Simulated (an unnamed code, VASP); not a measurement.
# One calculation of MgS3, two programs

INCAR

```
SYSTEM = MgS3
PREC = Accurate ; ENCUT = 600
EDIFF = 1E-7 ; ISMEAR = 0
SIGMA = 0.1 ; LREAL = .False.
LASPH = .True. ; NELM = 120
ALGO = Normal ; ISIF = 3
LWAVE = .False. ; LCHARG = .False.
GGA = PE ; IBRION = 2
NSW = 100 ; EDIFFG = -0.01
GGA_COMPAT = .False. ; NELMIN = 4
```

File KPOINTS:

```
Automatic mesh
0
Gamma
  12 12 10
  0 0 0
```

Contents of POSCAR:

```
MgS3
1.0
    4.4273618474      0.0000000000      0.0000000000
   -2.2136809237      3.8342078316      0.0000000000
    0.0000000000      0.0000000000      5.0670738879
Mg S
1 3
Direct
    0.6666666667      0.3333333333      0.5000000000
    0.3333333333      0.6666666667      0.0000000000
    0.6666666667      0.3333333333      0.0000000000
    0.3333333333      0.6666666667      0.5000000000
```

Input for the unnamed code:

```yaml
crystal:
  lattice:
    - [4.4273618474, 0.0, 0.0]
    - [-2.2136809237, 3.8342078316, 0.0]
    - [0.0, 0.0, 5.0670738879]
  atoms:
    - { symbol: Mg, position: [0.6666666667, 0.3333333333, 0.5] }
    - { symbol: S, position: [0.3333333333, 0.6666666667, 0.0] }
    - { symbol: S, position: [0.6666666667, 0.3333333333, 0.0] }
    - { symbol: S, position: [0.3333333333, 0.6666666667, 0.5] }
basis:
  ecutwfc: 420
kpoints:
  mp_grid: { grid: [12, 12, 10] }
hamiltonian:
  xc: pbe
scf:
  occupations: { method: gaussian, width: 0.1 }
output:
  forces: true
  stress: true
  eigenvalues: true
  write_density: true
  write_potential: true
  elf: true
  volumetric_format: npy
relax:
  adjacent_minimum: "off"
  f_tol: 0.01
  max_steps: 80
  cell: { stress_tol: 0.05 }
```

Alike in both runs: task relaxation of cell and atoms; functional PBE; k mesh 12 × 12 × 10; occupations gaussian, width 0.1 eV; no spin polarisation.

```csv
,VASP,unnamed code
version,VASP 6.6.1,unnamed code
potentials or method,"VASP PAW PBE potentials, release 64 (Mg, S), cutoff 600 eV","scalar-relativistic, plane waves, PAW"
valence electrons in the cell,20,28
```

VASP gave:

```
gap on the k mesh at the Fermi level, each at its own relaxed structure (eV) : none
relaxed volume (Å³/atom)                                                     : 21.28
relaxed cell length with the largest relative difference (Å)                 : 4.370
```

Q: Which values does the unnamed code return?

A: gap on the k mesh at the Fermi level, each at its own relaxed structure (eV): none; relaxed volume (Å³/atom): 21.34; relaxed cell length with the largest relative difference (Å): 4.375.

A gap of «none» marks a metal or a gap that the smearing closes. VASP's potentials hold 20 valence electrons a cell and the unnamed code's 28, so a difference there can come from the potentials and not from the codes.

How long it took:

- unnamed code: 70 s of wall time on 1 thread of an Intel Xeon Platinum 8488C (Sapphire Rapids), started by `dft run input.yaml --threads 1 --pin off --max-ram 2560MiB --backend cpu --events-out ev --progress --plain --runs-dir out`.

Each time is that of a single run on a shared host, so it is rough. The unnamed code's time covers its whole relaxation, of 5 steps. The unnamed code was a development build.
